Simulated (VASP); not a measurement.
# LiCl (Fm-3m) in VASP: further runs

The runs below take LiCl through relaxation of the atoms, with r2SCAN.

All numbers are computed with VASP 6.6.1; they aren't measurements. Logs are shortened: lines on timing, memory, paths and dates and some standing lists are left out, and cuts for length are marked.

## Step 1: The cell of the first run

The structure is cubic, space group Fm-3m (No. 225). The conventional cell has a = 5.007 Å, b = 5.007 Å, c = 5.007 Å, α = 90.00°, β = 90.00°, γ = 90.00°. Li (site symmetry m-3m) has 6 Cl at 2.50 Å within 3.3 Å. Cl (site symmetry m-3m) has 6 Li at 2.50 Å within 3.3 Å.

## Step 2: Relaxation of the atoms, r2SCAN

POSCAR reads:

```
LiCl
1.0
    0.0000000000      2.5037493100      2.5037493100
    2.5037493100      0.0000000000      2.5037493100
    2.5037493100      2.5037493100      0.0000000000
Li Cl
1 1
Direct
    0.0000000000      0.0000000000      0.0000000000
    0.5000000000      0.5000000000      0.5000000000
```

INCAR.step1 reads:

```
ALGO = Normal
EDIFF = 1E-4
ENCUT = 520
GGA = PE
ISMEAR = -1
LASPH = True
LCHARG = False
LREAL = False
LWAVE = True
NELM = 60
PREC = Accurate
SIGMA = 0.02
```

INCAR.step2 reads:

```
ALGO = Normal
EDIFF = 1E-6
EDIFFG = -0.01
ENCUT = 520
IBRION = 2
ISIF = 2
ISMEAR = -1
ISTART = 1
LASPH = True
LCHARG = False
LMIXTAU = True
LREAL = False
LWAVE = False
METAGGA = R2SCAN
NELM = 60
NSW = 50
PREC = Accurate
SIGMA = 0.02
```

KPOINTS reads:

```
k-points
0
Gamma
  10 10 10
```

Potentials or basis: VASP PAW PBE potentials, release 64 (Li_sv, Cl).

On the command line:

```sh
cat potpaw_PBE.64/Li_sv/POTCAR potpaw_PBE.64/Cl/POTCAR > POTCAR
cp INCAR.step1 INCAR
mpirun -np 1 vasp_std > vasp.out
cp INCAR.step2 INCAR
mpirun -np 1 vasp_std > vasp.out
```

OUTCAR:

```text
EDIFF = 1E-6
   EDIFFG = -0.01
   ENCUT = 520
   IBRION = 2
   ISIF = 2
   ISMEAR = -1
   ISTART = 1
   LASPH = True
   LREAL = False
   METAGGA = R2SCAN
   NELM = 60
   NSW = 50
   PREC = Accurate

 ion  position               nearest neighbor table
   1  0.000  0.000  0.000-   2 2.50   2 2.50   2 2.50   2 2.50   2 2.50   2 2.50
   2  0.500  0.500  0.500-   1 2.50   1 2.50   1 2.50   1 2.50   1 2.50   1 2.50

  LATTYP: Found a face centered cubic cell.
 ALAT       =     5.0074986200

  Lattice vectors:

 A1 = (   0.0000000000,   2.5037493100,   2.5037493100)
 A2 = (   2.5037493100,   0.0000000000,   2.5037493100)
 A3 = (   2.5037493100,   2.5037493100,   0.0000000000)

Analysis of symmetry for initial positions (statically):
=====================================================================
 Subroutine PRICEL returns:
 Original cell was already a primitive cell.

 Routine SETGRP: Setting up the symmetry group for a
 face centered cubic supercell.

 Subroutine GETGRP returns: Found 48 space group operations
 (whereof 48 operations were pure point group operations)
 out of a pool of 48 trial point group operations.

The static configuration has the point symmetry O_h .

Analysis of symmetry for dynamics (positions and initial velocities):
=====================================================================
 Subroutine PRICEL returns:
 Original cell was already a primitive cell.

 Routine SETGRP: Setting up the symmetry group for a
 face centered cubic supercell.

 Subroutine GETGRP returns: Found 48 space group operations
 (whereof 48 operations were pure point group operations)
 out of a pool of 48 trial point group operations.

The dynamic configuration has the point symmetry O_h .

 Subroutine INISYM returns: Found 48 space group operations
 (whereof 48 operations are pure point group operations),
 and found     1 'primitive' translations

----------------------------------------------------------------------------------------

                                     Primitive cell

  volume of cell :      31.3908

  direct lattice vectors                    reciprocal lattice vectors
     0.000000000  2.503749310  2.503749310    -0.199700504  0.199700504  0.199700504
     2.503749310  0.000000000  2.503749310     0.199700504 -0.199700504  0.199700504
     2.503749310  2.503749310  0.000000000     0.199700504  0.199700504 -0.199700504

  length of vectors
     3.540836231  3.540836231  3.540836231     0.345891420  0.345891420  0.345891420

  position of ions in fractional coordinates (direct lattice)
     0.000000000  0.000000000  0.000000000
     0.500000000  0.500000000  0.500000000

  ion indices of the primitive-cell ions
   primitive index   ion index
                 1           1
                 2           2

----------------------------------------------------------------------------------------

 KPOINTS: k-points

Automatic generation of k-mesh.
 Grid dimensions read from file:
 generate k-points for:   10   10   10

 Generating k-lattice:

  Cartesian coordinates                     Fractional coordinates (reciprocal lattice)
    -0.019970050  0.019970050  0.019970050     0.100000000  0.000000000  0.000000000
     0.019970050 -0.019970050  0.019970050     0.000000000  0.100000000  0.000000000
     0.019970050  0.019970050 -0.019970050     0.000000000  0.000000000  0.100000000

  Length of vectors
     0.034589142  0.034589142  0.034589142

  Shift w.r.t. Gamma in fractional coordinates (k-lattice)
     0.000000000  0.000000000  0.000000000

 Subroutine IBZKPT returns following result:
 ===========================================

 Found     47 irreducible k-points:

 Following reciprocal coordinates:
            Coordinates               Weight
  0.000000  0.000000  0.000000      1.000000
  0.100000  0.000000  0.000000      8.000000
  0.200000  0.000000  0.000000      8.000000
  0.300000  0.000000  0.000000      8.000000
  0.400000  0.000000  0.000000      8.000000
  0.500000  0.000000  0.000000      4.000000
[... 16 lines left out ...]
  0.300000  0.300000  0.000000      6.000000
  0.400000  0.300000  0.000000     24.000000
 [... further k-points ...]
   k-points           NKPTS =     47   k-points in BZ     NKDIM =     47   number of bands    NBANDS=      9
   number of dos      NEDOS =    301   number of ions     NIONS =      2
   total plane-waves  NPLWV =  21952
   dimension x,y,z NGX =    28 NGY =   28 NGZ =   28
   dimension x,y,z NGXF=    56 NGYF=   56 NGZF=   56
   ions per type =               1   1
   NGX,Y,Z   is equivalent  to a cutoff of  13.15, 13.15, 13.15 a.u.
   NGXF,Y,Z  is equivalent  to a cutoff of  26.29, 26.29, 26.29 a.u.
 SYSTEM =  unknown system
   PREC   = accura    normal or accurate (medium, high low for compatibility)
   ISTART =      1    job   : 0-new  1-cont  2-samecut
   ICHARG =      0    charge: 1-file 2-atom 10-const
   ISPIN  =      1    spin polarized calculation?
[... 30 lines left out ...]
   METAGGA = R2SCAN    functional components
   LHFCALC =     F    Hartree Fock is set to
   AEXX    =    0.0000 exact exchange contribution
   IVDW    =     0    specifies the selected vdW correction
   LEPSILON=     F    determine dielectric tensor
   LRPA    =     F    only Hartree local field effects (RPA)
 conjugate gradient relaxation of ions
 non-spin polarized calculation
  energy-cutoff  :      520.00
  volume of cell :       31.39
 maximum number of plane-waves:       873
 NGX is ok and might be reduce to    28

 number of electron       9.9999992 magnetization

 Free energy of the ion-electron system (eV)
  ---------------------------------------------------
  ext. energy  EPLUGINS =         0.00000000
  ---------------------------------------------------
  free energy    TOTEN  =       -12.57832760 eV

  energy without entropy =      -12.57832760  energy(sigma->0) =      -12.57832760

 E-fermi :   1.3586     XC(G=0):  -9.5000

 val. band max:        0.7625128053   @ k =   0.0000   0.0000   0.0000
 cond. band min:       8.3830315337   @ k =   0.5000   0.0000   0.0000
 fundamental gap:      7.6205187283
 Fermi energy:         1.3586414775

 k-point     1 :       0.0000    0.0000    0.0000
  band No.  band energies     occupation
      1     -43.9646      2.00000
      2     -13.4952      2.00000
      3       0.7625      2.00000
      4       0.7625      2.00000
      5       0.7625      2.00000
      6       8.5558      0.00000
      7      13.4732      0.00000
      8      13.4732      0.00000
      9      13.4732      0.00000

 k-point     2 :       0.1000    0.0000    0.0000
  band No.  band energies     occupation
      1     -43.9642      2.00000
      2     -13.4370      2.00000
      3       0.3815      2.00000
      4       0.7299      2.00000
      5       0.7299      2.00000
      6       8.8683      0.00000
      7      12.9457      0.00000
      8      13.5410      0.00000
      9      13.5411      0.00000

 k-point     3 :       0.2000    0.0000    0.0000
  band No.  band energies     occupation
      1     -43.9632      2.00000
      2     -13.2783      2.00000
      3      -0.4971      2.00000
      4       0.6480      2.00000
      5       0.6480      2.00000
      6       9.2291      0.00000
      7      12.6662      0.00000
      8      12.8919      0.00000
      9      12.8923      0.00000

 k-point     4 :       0.3000    0.0000    0.0000
  band No.  band energies     occupation
      1     -43.9620      2.00000
      2     -13.0679      2.00000
      3      -1.4385      2.00000
      4       0.5528      2.00000
      5       0.5528      2.00000
      6       8.9516      0.00000
      7      11.9398      0.00000
      8      11.9402      0.00000
      9      13.6200      0.00000
[... 205 lines left out ...]
 k-point    22 :      -0.2000    0.2000    0.0000
  band No.  band energies     occupation
      1     -43.9615      2.00000
      2     -12.9880      2.00000
      3      -1.2433      2.00000
      4      -0.3644      2.00000
      5       0.6112      2.00000
      6       9.9428      0.00000
      7      11.7566      0.00000
      8      12.0028      0.00000
      9      12.9697      0.00000

 k-point    23 :       0.3000    0.3000    0.0000
  band No.  band energies     occupation
      1     -43.9611      2.00000
      2     -12.8968      2.00000
      3      -1.3959      2.00000
      4      -0.1100      2.00000
      5      -0.1100      2.00000
      6      10.4502      0.00000
      7      10.4978      0.00000
      8      12.2693      0.00000
      9      15.0436      0.00000

 k-point    24 :       0.4000    0.3000    0.0000
  band No.  band energies     occupation
      1     -43.9604      2.00000
      2     -12.7374      2.00000
      3      -1.8528      2.00000
      4      -0.3731      2.00000
      5      -0.2285      2.00000
      6      10.0857      0.00000
      7      10.4895      0.00000
      8      12.8240      0.00000
      9      14.8105      0.00000

 [... further k-points ...]

------------------------ aborting loop because EDIFF is reached ----------------------------------------

  FORCE on cell =-STRESS in cart. coord.  units (eV):
  Direction    XX          YY          ZZ          XY          YZ          ZX
  --------------------------------------------------------------------------------------
  -------------------------------------------------------------------------------------
  Total        0.3878596      0.3878596      0.3878596     -0.0000000      0.0000000      0.0000000
  in kB       19.7962369     19.7962369     19.7962369     -0.0000000      0.0000000      0.0000000
  external PRESSURE =      19.7962369 kB  Pullay stress =       0.0000000 kB

 VOLUME and BASIS-vectors are now :
 -----------------------------------------------------------------------------
  energy-cutoff  :      520.00
  volume of cell :       31.39
      direct lattice vectors                 reciprocal lattice vectors
     0.000000000  2.503749310  2.503749310    -0.199700504  0.199700504  0.199700504
     2.503749310  0.000000000  2.503749310     0.199700504 -0.199700504  0.199700504
     2.503749310  2.503749310  0.000000000     0.199700504  0.199700504 -0.199700504

 POSITION                                       TOTAL-FORCE (eV/Angst)
 -----------------------------------------------------------------------------------
      0.00000      0.00000      0.00000        -0.000000      0.000000      0.000000
      2.50375      2.50375      2.50375         0.000000     -0.000000     -0.000000
 -----------------------------------------------------------------------------------
    total drift:                                0.000000      0.000000      0.000000

  FREE ENERGIE OF THE ION-ELECTRON SYSTEM (eV)
  ---------------------------------------------------
  free  energy   TOTEN  =       -12.5783275988 eV

  energy  without entropy=      -12.5783275988  energy(sigma->0) =      -12.57832760

 reached required accuracy - stopping structural energy minimisation
```

Wall time 40 s (1 thread of Intel Xeon 6975P-C (Granite Rapids), shared host); peak memory 0.15 GiB.

Results:

```yaml
Free_energy: -12.5783 eV
Band_gap_on_the_k_mesh: 7.62 eV (least direct gap 7.79 eV)
```

Final structure:
```cif
data_structure
_symmetry_space_group_name_H-M 'P 1'
_symmetry_Int_Tables_number 1
_cell_length_a 3.5408
_cell_length_b 3.5408
_cell_length_c 3.5408
_cell_angle_alpha 60.000
_cell_angle_beta 60.000
_cell_angle_gamma 60.000
_cell_volume 31.39
loop_
_atom_site_label
_atom_site_type_symbol
_atom_site_fract_x
_atom_site_fract_y
_atom_site_fract_z
_atom_site_occupancy
Li1 Li 0.00000 0.00000 0.00000 1
Cl1 Cl 0.50000 0.50000 0.50000 1
```

Caveat: the cutoff is under 1.25 times the usual one of these potentials, so pressure, stress and relaxed cells hold a basis-set (Pulay) error; the relaxation stopped at its first step, so nothing moved; the PAW data sets were made with another functional, which shifts forces and pressure a little. A k mesh can miss the band edges.

## Step 3: Relaxation of the atoms, r2SCAN

This run uses another cell than the first one, of 16.03 Å³/atom.

POSCAR reads:

```
LiCl
1.0
    0.0000000000      2.5213819200      2.5213819200
    2.5213819200      0.0000000000      2.5213819200
    2.5213819200      2.5213819200      0.0000000000
Li Cl
1 1
Direct
    0.0000000000      0.0000000000      0.0000000000
    0.5000000000      0.5000000000      0.5000000000
```

INCAR.step1 reads:

```
SYSTEM = LiCl
ALGO = Normal
EDIFF = 1E-4
ENCUT = 520
GGA = PE
ISMEAR = -1
LASPH = .True.
LCHARG = .False.
LREAL = .False.
LWAVE = .True.
NELM = 80
PREC = Accurate
SIGMA = 0.02
```

INCAR.step2 reads:

```
SYSTEM = LiCl
ALGO = Normal
EDIFF = 1E-6
EDIFFG = -0.01
ENCUT = 520
IBRION = 2
ISIF = 2
ISMEAR = -1
ISTART = 1
LASPH = .True.
LCHARG = .False.
LMIXTAU = .True.
LREAL = .False.
LWAVE = .False.
METAGGA = R2SCAN
NELM = 80
NSW = 50
PREC = Accurate
SIGMA = 0.02
```

KPOINTS reads:

```
k-points
0
Gamma
  10 10 10
  0 0 0
```

Potentials or basis: VASP PAW PBE potentials, release 64 (Li_sv, Cl).

On the command line:

```sh
cat potpaw_PBE.64/Li_sv/POTCAR potpaw_PBE.64/Cl/POTCAR > POTCAR
cp INCAR.step1 INCAR
mpirun -np 1 vasp_std > vasp.out
cp INCAR.step2 INCAR
mpirun -np 1 vasp_std > vasp.out
```

Run time: 38 s. Hardware: 1 thread of Intel Xeon 6975P-C (Granite Rapids), shared host; peak memory 0.15 GiB.

Results (log left out):

* Free energy: -12.5850 eV
* Band gap on the k mesh: 7.60 eV (least direct gap 7.64 eV)

Final structure:
```
CELL_PARAMETERS angstrom
0.00000 2.52138 2.52138
2.52138 0.00000 2.52138
2.52138 2.52138 0.00000
ATOMIC_POSITIONS crystal
Li 0.00000 0.00000 0.00000
Cl 0.50000 0.50000 0.50000
```

Levels at points of the mesh, in eV from the valence-band top:
| k point | band 3 | band 4 | band 5 | band 6 | band 7 | band 8 |
| --- | --- | --- | --- | --- | --- | --- |
| (0.00, 0.00, 0.00) | 0.00 | 0.00 | 0.00 | 7.64 | 12.70 | 12.70 |
| (0.50, 0.00, 0.00) | -3.06 | -0.30 | -0.30 | 7.60 | 10.33 | 10.33 |
| (0.50, 0.50, 0.00) | -3.18 | -1.22 | -1.22 | 8.85 | 8.91 | 14.06 |

Caveat: the cutoff is under 1.25 times the usual one of these potentials, so pressure, stress and relaxed cells hold a basis-set (Pulay) error; the relaxation stopped at its first step, so nothing moved; the PAW data sets were made with another functional, which shifts forces and pressure a little. A k mesh can miss the band edges.

## Step 4: Relaxation of the atoms, r2SCAN

This run uses another cell than the first one, of 16.36 Å³/atom.

POSCAR reads:

```
LiCl
1.0
    0.0000000000      2.5387713100      2.5387713100
    2.5387713100      0.0000000000      2.5387713100
    2.5387713100      2.5387713100      0.0000000000
Li Cl
1 1
Direct
    0.0000000000      0.0000000000      0.0000000000
    0.5000000000      0.5000000000      0.5000000000
```

INCAR.step1 reads:

```
  PREC = Accurate
  ENCUT = 520
  ISMEAR = -1
  SIGMA = 0.02
  LREAL = F
  LASPH = T
  NELM = 80
  GGA = PE
  ALGO = Normal
  EDIFF = 1E-4
  LWAVE = T
  LCHARG = F
```

INCAR.step2 reads:

```
  PREC = Accurate
  ENCUT = 520
  EDIFF = 1E-6
  ISMEAR = -1
  SIGMA = 0.02
  LREAL = F
  LASPH = T
  NELM = 80
  ALGO = Normal
  ISIF = 2
  LWAVE = F
  LCHARG = F
  METAGGA = R2SCAN
  LMIXTAU = T
  IBRION = 2
  NSW = 50
  EDIFFG = -0.01
  ISTART = 1
```

KPOINTS reads:

```
regular mesh
0
Gamma
  10 10 10
```

On the command line:

```sh
cat potpaw_PBE.64/Li_sv/POTCAR potpaw_PBE.64/Cl/POTCAR > POTCAR
cp INCAR.step1 INCAR
mpirun -np 1 vasp_std > vasp.out
cp INCAR.step2 INCAR
mpirun -np 1 vasp_std > vasp.out
```

It took 37 s on 1 thread of Intel Xeon 6975P-C (Granite Rapids), shared host; peak memory 0.15 GiB.

Results (log left out):

* Free energy: -12.5881 eV
* Band gap on the k mesh: 7.50 eV

Final structure:
```xyz
2
Lattice="0.0000 2.5388 2.5388 2.5388 0.0000 2.5388 2.5388 2.5388 0.0000" Properties=species:S:1:pos:R:3 pbc="T T T"
Li    0.0000    0.0000    0.0000
Cl    2.5388    2.5388    2.5388
```

Levels at points of the mesh, in eV from the valence-band top:
| k point | band 3 | band 4 | band 5 | band 6 | band 7 | band 8 |
| --- | --- | --- | --- | --- | --- | --- |
| (0.00, 0.00, 0.00) | 0.00 | 0.00 | 0.00 | 7.50 | 12.69 | 12.69 |
| (0.50, 0.00, 0.00) | -2.97 | -0.29 | -0.29 | 7.57 | 10.32 | 10.33 |
| (0.50, 0.50, 0.00) | -3.08 | -1.18 | -1.18 | 8.85 | 8.88 | 13.86 |

Caveat: the cutoff is under 1.25 times the usual one of these potentials, so pressure, stress and relaxed cells hold a basis-set (Pulay) error; the relaxation stopped at its first step, so nothing moved; the PAW data sets were made with another functional, which shifts forces and pressure a little. r2SCAN opens gaps a little over a GGA but as a rule still falls short of measured ones.

## Step 5: Relaxation of the atoms, r2SCAN

This run uses another cell than the first one, of 16.70 Å³/atom.

POSCAR reads:

```
LiCl
1.0
    0.0000000000      2.5559256900      2.5559256900
    2.5559256900      0.0000000000      2.5559256900
    2.5559256900      2.5559256900      0.0000000000
Li Cl
1 1
Direct
    0.0000000000      0.0000000000      0.0000000000
    0.5000000000      0.5000000000      0.5000000000
```

INCAR.step1 reads:

```
PREC = Accurate ; ENCUT = 520
ISMEAR = -1 ; SIGMA = 0.02
LREAL = F ; LASPH = T
NELM = 80 ; GGA = PE
ALGO = Normal ; EDIFF = 1E-4
LWAVE = T ; LCHARG = F
```

INCAR.step2 reads:

```
PREC = Accurate ; ENCUT = 520
EDIFF = 1E-6 ; ISMEAR = -1
SIGMA = 0.02 ; LREAL = F
LASPH = T ; NELM = 80
ALGO = Normal ; ISIF = 2
LWAVE = F ; LCHARG = F
METAGGA = R2SCAN ; LMIXTAU = T
IBRION = 2 ; NSW = 50
EDIFFG = -0.01 ; ISTART = 1
```

KPOINTS is that of step 4.

On the command line:

```sh
cat potpaw_PBE.64/Li_sv/POTCAR potpaw_PBE.64/Cl/POTCAR > POTCAR
cp INCAR.step1 INCAR
mpirun -np 1 vasp_std > vasp.out
cp INCAR.step2 INCAR
mpirun -np 1 vasp_std > vasp.out
```

Run time: 37 s. Hardware: 1 thread of Intel Xeon 6975P-C (Granite Rapids), shared host; peak memory 0.15 GiB.

It converged, with:

```
Free energy            : -12.5881 eV
Band gap on the k mesh : 7.36 eV
```

Final structure:
```xyz
2
Lattice="0.0000 2.5559 2.5559 2.5559 0.0000 2.5559 2.5559 2.5559 0.0000" Properties=species:S:1:pos:R:3 pbc="T T T"
Li    0.0000    0.0000    0.0000
Cl    2.5559    2.5559    2.5559
```

Levels at points of the mesh, in eV from the valence-band top:
```csv
k point,band 2,band 3,band 4,band 5,band 6,band 7,band 8,band 9
"(0.00, 0.00, 0.00)",-14.02,0.00,0.00,0.00,7.36,12.67,12.67,12.67
"(0.50, 0.00, 0.00)",-13.42,-2.88,-0.28,-0.28,7.55,10.32,10.32,14.32
"(0.50, 0.50, 0.00)",-13.17,-2.98,-1.14,-1.14,8.79,8.91,13.67,15.50
```

Caveat: the cutoff is under 1.25 times the usual one of these potentials, so pressure, stress and relaxed cells hold a basis-set (Pulay) error; the relaxation stopped at its first step, so nothing moved; the PAW data sets were made with another functional, which shifts forces and pressure a little. r2SCAN opens gaps a little over a GGA but as a rule still falls short of measured ones.

## Step 6: The runs side by side

```tsv
cell	gap on the mesh (eV)
atoms relaxed from a = 3.541 Å, angles 60.0°, 2 atoms	7.62
atoms relaxed from a = 3.566 Å, angles 60.0°, 2 atoms	7.60
atoms relaxed from a = 3.590 Å, angles 60.0°, 2 atoms	7.50
atoms relaxed from a = 3.615 Å, angles 60.0°, 2 atoms	7.36
```

Alike in all rows: task relaxation of the atoms; level r2SCAN; potentials or basis VASP PAW PBE potentials, release 64 (Li_sv, Cl); no spin polarisation; k mesh 10 × 10 × 10; cutoff (eV) 520; smearing fermi-dirac 0.02 eV.

Caveats: the cutoff is under 1.25 times the usual one of these potentials, so pressure, stress and relaxed cells hold a basis-set (Pulay) error; the relaxation stopped at its first step, so nothing moved; the PAW data sets were made with another functional, which shifts forces and pressure a little.

Total energies depend on the potentials used, so only differences within one code and one set of settings carry meaning.
